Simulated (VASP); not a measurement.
# AlRu (I4/mmm) in VASP: single point with PBE

Aim: the single point of AlRu with PBE.

Everything below comes from runs of VASP 6.6.1. Logs are shortened: lines on timing, memory, paths and dates and some standing lists are left out, and cuts for length are marked.

## Step 1: The cell of the first run

The structure is tetragonal, space group I4/mmm (No. 139). The conventional cell has a = 4.248 Å, b = 4.248 Å, c = 6.008 Å, α = 90.00°, β = 90.00°, γ = 90.00°. Al (site symmetry mmm) has 8 Ru at 2.54 to 2.67 Å and 6 Al at 3.00 Å within 3.3 Å. Ru (site symmetry 4mm) has 8 Al at 2.54 to 2.67 Å and 6 Ru at 2.78 to 3.23 Å within 3.3 Å.

## Step 2: Single point, PBE (atoms displaced along a vibrational mode)

Input file INCAR:

```
SYSTEM = AlRu
PREC = Accurate ; ENCUT = 500
EDIFF = 1E-6 ; ISMEAR = 0
SIGMA = 0.15 ; LREAL = .FALSE.
LASPH = .TRUE. ; NELM = 120
ALGO = Normal ; ISIF = 2
LWAVE = .FALSE. ; LCHARG = .TRUE.
GGA = PE ; LELF = .TRUE.
LVHAR = .TRUE. ; NBANDS = 25
GGA_COMPAT = .FALSE.
```

Input file KPOINTS:

```
regular mesh
0
G
  18 18 18
  0 0 0
```

Input file POSCAR:

```
AlRu
1.0
   -3.0040847246      0.0000000000     -3.0040847246
    0.0000000000     -3.0040847246     -3.0040847246
   -3.0040847246     -3.0040847246      0.0000000000
Al Ru
2 2
Direct
    0.5000000000      0.5000000000      0.5000000000
    0.0000000000      0.0000000000      0.0000000000
    0.2687245052      0.2312754948      0.2687245052
    0.7312754948      0.7687245052      0.7312754948
```

Potentials or basis: VASP PAW PBE potentials, release 64 (Al, Ru_pv).

Command:

```sh
$ cat potpaw_PBE.64/Al/POTCAR potpaw_PBE.64/Ru_pv/POTCAR > POTCAR
$ mpirun -np 1 vasp_std > vasp.out
```

OUTCAR:

```text
SYSTEM = AlRu
   PREC = Accurate
   ENCUT = 500
   EDIFF = 1E-6
   ISMEAR = 0
   LREAL = .FALSE.
   LASPH = .TRUE.
   NELM = 120
   ISIF = 2
   GGA = PE

 ion  position               nearest neighbor table
   1  0.500  0.500  0.500-   3 2.54   3 2.54   4 2.54   4 2.54   3 2.67   4 2.67   3 2.67   4 2.67
                             2 3.00   2 3.00   2 3.00   2 3.00   2 3.00   2 3.00
   2  0.000  0.000  0.000-   4 2.54   4 2.54   3 2.54   3 2.54   4 2.67   4 2.67   3 2.67   3 2.67
                             1 3.00   1 3.00   1 3.00   1 3.00   1 3.00   1 3.00
   3  0.269  0.231  0.269-   2 2.54   2 2.54   1 2.54   1 2.54   2 2.67   1 2.67   2 2.67   1 2.67
                             4 2.78   4 3.01   4 3.01   4 3.01   4 3.01   4 3.23
   4  0.731  0.769  0.731-   1 2.54   1 2.54   2 2.54   2 2.54   2 2.67   1 2.67   2 2.67   1 2.67
                             3 2.78   3 3.01   3 3.01   3 3.01   3 3.01   3 3.23

  LATTYP: Found a face centered cubic cell.
 ALAT       =     6.0081694492

  Lattice vectors:

 A1 = (  -3.0040847246,   0.0000000000,  -3.0040847246)
 A2 = (   0.0000000000,  -3.0040847246,  -3.0040847246)
 A3 = (  -3.0040847246,  -3.0040847246,   0.0000000000)

Analysis of symmetry for initial positions (statically):
=====================================================================
 Subroutine PRICEL returns:
 Original cell was already a primitive cell.

 Routine SETGRP: Setting up the symmetry group for a
 face centered cubic supercell.

 Subroutine GETGRP returns: Found 16 space group operations
 (whereof  8 operations were pure point group operations)
 out of a pool of 48 trial point group operations.

The static configuration has the point symmetry D_2h.
 The point group associated with its full space group is D_4h.

Analysis of symmetry for dynamics (positions and initial velocities):
=====================================================================
 Subroutine PRICEL returns:
 Original cell was already a primitive cell.

 Routine SETGRP: Setting up the symmetry group for a
 face centered cubic supercell.

 Subroutine GETGRP returns: Found 16 space group operations
 (whereof  8 operations were pure point group operations)
 out of a pool of 48 trial point group operations.

The dynamic configuration has the point symmetry D_2h.
 The point group associated with its full space group is D_4h.

 Subroutine INISYM returns: Found 16 space group operations
 (whereof  8 operations are pure point group operations),
 and found     1 'primitive' translations

----------------------------------------------------------------------------------------

                                     Primitive cell

  volume of cell :      54.2209

  direct lattice vectors                    reciprocal lattice vectors
    -3.004084725  0.000000000 -3.004084725    -0.166440046  0.166440046 -0.166440046
     0.000000000 -3.004084725 -3.004084725     0.166440046 -0.166440046 -0.166440046
    -3.004084725 -3.004084725  0.000000000    -0.166440046 -0.166440046  0.166440046

  length of vectors
     4.248417360  4.248417360  4.248417360     0.288282616  0.288282616  0.288282616

  position of ions in fractional coordinates (direct lattice)
     0.500000000  0.500000000  0.500000000
     0.000000000  0.000000000  0.000000000
     0.268724505  0.231275495  0.268724505
     0.731275495  0.768724505  0.731275495

  ion indices of the primitive-cell ions
   primitive index   ion index
                 1           1
                 2           2
                 3           3
                 4           4

----------------------------------------------------------------------------------------

 KPOINTS: regular mesh

Automatic generation of k-mesh.
 Grid dimensions read from file:
 generate k-points for:   18   18   18

 Generating k-lattice:

  Cartesian coordinates                     Fractional coordinates (reciprocal lattice)
    -0.009246669  0.009246669 -0.009246669     0.055555556  0.000000000  0.000000000
     0.009246669 -0.009246669 -0.009246669     0.000000000  0.055555556  0.000000000
    -0.009246669 -0.009246669  0.009246669     0.000000000  0.000000000  0.055555556

  Length of vectors
     0.016015701  0.016015701  0.016015701

  Shift w.r.t. Gamma in fractional coordinates (k-lattice)
     0.000000000  0.000000000  0.000000000

 Subroutine IBZKPT returns following result:
 ===========================================

 Found    480 irreducible k-points:

 Following reciprocal coordinates:
            Coordinates               Weight
  0.000000  0.000000  0.000000      1.000000
  0.055556  0.000000  0.000000      8.000000
  0.111111  0.000000  0.000000      8.000000
  0.166667  0.000000  0.000000      8.000000
  0.222222  0.000000  0.000000      8.000000
  0.277778  0.000000  0.000000      8.000000
[... 16 lines left out ...]
  0.388889  0.055556  0.000000     16.000000
  0.055556  0.000000  0.388889      8.000000
 [... further k-points ...]
   k-points           NKPTS =    480   k-points in BZ     NKDIM =    480   number of bands    NBANDS=     25
   number of dos      NEDOS =    301   number of ions     NIONS =      4
   total plane-waves  NPLWV =  32768
   dimension x,y,z NGX =    32 NGY =   32 NGZ =   32
   dimension x,y,z NGXF=    64 NGYF=   64 NGZF=   64
   ions per type =               2   2
   NGX,Y,Z   is equivalent  to a cutoff of  12.52, 12.52, 12.52 a.u.
   NGXF,Y,Z  is equivalent  to a cutoff of  25.04, 25.04, 25.04 a.u.
 SYSTEM =  AlRu
   PREC   = accura    normal or accurate (medium, high low for compatibility)
   ISTART =      0    job   : 0-new  1-cont  2-samecut
   ICHARG =      2    charge: 1-file 2-atom 10-const
   ISPIN  =      1    spin polarized calculation?
   LNONCOLLINEAR =      F non collinear calculations
   LSORBIT =      F    spin-orbit coupling
   LASPH  =      T    aspherical Exc in radial PAW
   ENCUT  =  500.0 eV  36.75 Ry    6.06 a.u.   7.75  7.75  7.75*2*pi/ulx,y,z
   NELM   =    120;   NELMIN=  2; NELMDL= -5     # of ELM steps
   EDIFF  = 0.1E-05   stopping-criterion for ELM
   LREAL  =      F    real-space projection
   EDIFFG = 0.1E-04   stopping-criterion for IOM
   NSW    =      0    number of steps for IOM
   IBRION =     -1    ionic relax: 0-MD 1-quasi-New 2-CG
   NFREE  =      0    steps in history (QN), initial steepest desc. (CG)
   ISIF   =      2    stress and relaxation
   ISYM   =      2    0-nonsym 1-usesym 2-fastsym
   POTIM  = 0.5000    time-step for ionic-motion
   TEBEG  =    0.0;   TEEND  =   0.0 temperature during run
   PSTRESS=    0.0 pullay stress
   NELECT =      34.0000    total number of electrons
   NUPDOWN=      -1.0000    fix difference up-down
   EMIN   =  10.00;   EMAX   =-10.00  energy-range for DOS
   EFERMI =   0.00;   METHOD = LEGACY
   ISMEAR =     0;   SIGMA  =   0.15  broadening in eV -4-tet -1-fermi 0-gaus
   EFERMI_NEDOS =   21; number of points for ismear=-14 and -15
   IALGO  =     38    algorithm
   IMIX   =      4    mixing-type and parameters
     AMIX     =   0.40;   BMIX     =  1.00
     AMIX_MAG =   1.60;   BMIX_MAG =  1.00
  volume/ion in A,a.u.               =      13.56        91.48
  Fermi-wavevector in a.u.,A,eV,Ry     =   1.401239  2.647958 26.714651  1.963471
  Thomas-Fermi vector in A             =   2.524120
   LORBIT       =      0    0 simple, 1 ext, 2 COOP (PROOUT), +10 PAW based schemes
   GGA     = PE    functional components
   LHFCALC =     F    Hartree Fock is set to
   AEXX    =    0.0000 exact exchange contribution
   IVDW    =     0    specifies the selected vdW correction
   LEPSILON=     F    determine dielectric tensor
   LRPA    =     F    only Hartree local field effects (RPA)
 non-spin polarized calculation
 Gauss-broadening in eV      SIGMA  =   0.15
  energy-cutoff  :      500.00
  volume of cell :       54.22
 maximum number of plane-waves:      1395
   NGX = 15   NGY = 15   NGZ = 15

 number of electron      34.0000004 magnetization

 Free energy of the ion-electron system (eV)
  ---------------------------------------------------
  ext. energy  EPLUGINS =         0.00000000
  ---------------------------------------------------
  free energy    TOTEN  =       -28.38074532 eV

  energy without entropy =      -28.34562863  energy(sigma->0) =      -28.36318697

 E-fermi :  10.5755     XC(G=0): -12.4948

 val. band max:       10.5743282845   @ k =  -0.3333   0.1667   0.0556
 cond. band min:      10.5787850075   @ k =   0.1111  -0.4444   0.3333
 fundamental gap:      0.0044567230
 Fermi energy:        10.5754647999

 k-point     1 :       0.0000    0.0000    0.0000
  band No.  band energies     occupation
      1     -31.4299      2.00000
      2     -31.3590      2.00000
      3     -31.3590      2.00000
      4     -31.2203      2.00000
      5     -31.2203      2.00000
      6     -31.2120      2.00000
[... 17 lines left out ...]
     24      16.9529      0.00000
     25      18.8849      0.00000

 k-point     2 :       0.0556    0.0000    0.0000
  band No.  band energies     occupation
      1     -31.4293      2.00000
      2     -31.3581      2.00000
      3     -31.3580      2.00000
      4     -31.2215      2.00000
      5     -31.2214      2.00000
      6     -31.2128      2.00000
[... 17 lines left out ...]
     24      16.9369      0.00000
     25      18.9303      0.00000

 k-point     3 :       0.1111    0.0000    0.0000
  band No.  band energies     occupation
      1     -31.4275      2.00000
      2     -31.3554      2.00000
      3     -31.3550      2.00000
      4     -31.2251      2.00000
      5     -31.2246      2.00000
      6     -31.2150      2.00000
[... 17 lines left out ...]
     24      16.9055      0.00000
     25      19.0820      0.00000

 k-point     4 :       0.1667    0.0000    0.0000
  band No.  band energies     occupation
      1     -31.4248      2.00000
      2     -31.3511      2.00000
      3     -31.3502      2.00000
      4     -31.2310      2.00000
      5     -31.2298      2.00000
      6     -31.2183      2.00000
[... 17 lines left out ...]
     24      16.9038      0.00000
     25      19.3504      0.00000

 k-point     5 :       0.2222    0.0000    0.0000
  band No.  band energies     occupation
      1     -31.4214      2.00000
      2     -31.3453      2.00000
      3     -31.3437      2.00000
      4     -31.2389      2.00000
      5     -31.2368      2.00000
      6     -31.2225      2.00000
[... 17 lines left out ...]
     24      16.9420      0.00000
     25      19.7092      0.00000

 k-point     6 :       0.2778    0.0000    0.0000
  band No.  band energies     occupation
      1     -31.4176      2.00000
      2     -31.3381      2.00000
      3     -31.3357      2.00000
      4     -31.2484      2.00000
      5     -31.2454      2.00000
      6     -31.2270      2.00000
[... 17 lines left out ...]
     24      16.9973      0.00000
     25      20.0838      0.00000
[... 393 lines left out ...]
 k-point    21 :       0.3333    0.0556    0.0000
  band No.  band energies     occupation
      1     -31.4200      2.00000
      2     -31.3401      2.00000
      3     -31.3110      2.00000
      4     -31.2744      2.00000
      5     -31.2442      2.00000
      6     -31.2252      2.00000
[... 17 lines left out ...]
     24      17.2874      0.00000
     25      19.6844      0.00000

 k-point    22 :       0.0556    0.0000    0.3333
  band No.  band energies     occupation
      1     -31.4081      2.00000
      2     -31.3427      2.00000
      3     -31.3402      2.00000
      4     -31.2472      2.00000
      5     -31.2413      2.00000
      6     -31.2351      2.00000
[... 17 lines left out ...]
     24      17.1446      0.00000
     25      19.7382      0.00000

 k-point    23 :       0.3889    0.0556    0.0000
  band No.  band energies     occupation
      1     -31.4159      2.00000
      2     -31.3315      2.00000
      3     -31.3030      2.00000
      4     -31.2833      2.00000
      5     -31.2540      2.00000
      6     -31.2298      2.00000
[... 17 lines left out ...]
     24      17.3033      0.00000
     25      20.0174      0.00000

 k-point    24 :       0.0556    0.0000    0.3889
  band No.  band energies     occupation
      1     -31.4072      2.00000
      2     -31.3345      2.00000
      3     -31.3312      2.00000
      4     -31.2563      2.00000
      5     -31.2508      2.00000
      6     -31.2375      2.00000
[... 17 lines left out ...]
     24      17.2094      0.00000
     25      20.1197      0.00000

 [... further k-points ...]

------------------------ aborting loop because EDIFF is reached ----------------------------------------

  FORCE on cell =-STRESS in cart. coord.  units (eV):
  Direction    XX          YY          ZZ          XY          YZ          ZX
  --------------------------------------------------------------------------------------
  -------------------------------------------------------------------------------------
  Total        0.9710426      0.4735717      0.4735717      0.0000000      0.0000000      0.0000000
  in kB       28.6934206     13.9936113     13.9936113      0.0000000      0.0000000      0.0000000
  external PRESSURE =      18.8935477 kB  Pullay stress =       0.0000000 kB

 VOLUME and BASIS-vectors are now :
 -----------------------------------------------------------------------------
  energy-cutoff  :      500.00
  volume of cell :       54.22
      direct lattice vectors                 reciprocal lattice vectors
    -3.004084725  0.000000000 -3.004084725    -0.166440046  0.166440046 -0.166440046
     0.000000000 -3.004084725 -3.004084725     0.166440046 -0.166440046 -0.166440046
    -3.004084725 -3.004084725  0.000000000    -0.166440046 -0.166440046  0.166440046

 POSITION                                       TOTAL-FORCE (eV/Angst)
 -----------------------------------------------------------------------------------
     -3.00408     -3.00408     -3.00408         0.000000     -0.000000      0.000000
      0.00000      0.00000      0.00000         0.000000     -0.000000      0.000000
     -1.61454     -1.50204     -1.50204         1.402472      0.000000     -0.000000
     -4.39363     -4.50613     -4.50613        -1.402472      0.000000     -0.000000
 -----------------------------------------------------------------------------------
    total drift:                               -0.000000     -0.000000      0.000000

  FREE ENERGIE OF THE ION-ELECTRON SYSTEM (eV)
  ---------------------------------------------------
  free  energy   TOTEN  =       -28.3807453150 eV

  energy  without entropy=      -28.3456286316  energy(sigma->0) =      -28.36318697
```

Run time: 4.4 min. Hardware: 1 thread of Oxide Virtual Turin-like, shared host; peak memory 0.54 GiB.

Results:

| Quantity | Value |
| --- | --- |
| Free energy | -28.3807 eV |
| Pressure | 1.9 GPa |
| Largest force | 1.402 eV/Å |
| Band gap on the k mesh | zero (bands 17 and 18 overlap by 2.33 eV) |

Forces in eV/Å, atoms in the order of the input:
```
Al   0.000  0.000  0.000
Al   0.000  0.000  0.000
Ru   1.402  0.000  0.000
Ru  -1.402  0.000  0.000
```

Caveat: the cell differs from its parent crystal (atoms displaced along a vibrational mode); forces of over 1 eV/Å act on the atoms, so gaps and moduli don't describe the material at rest.
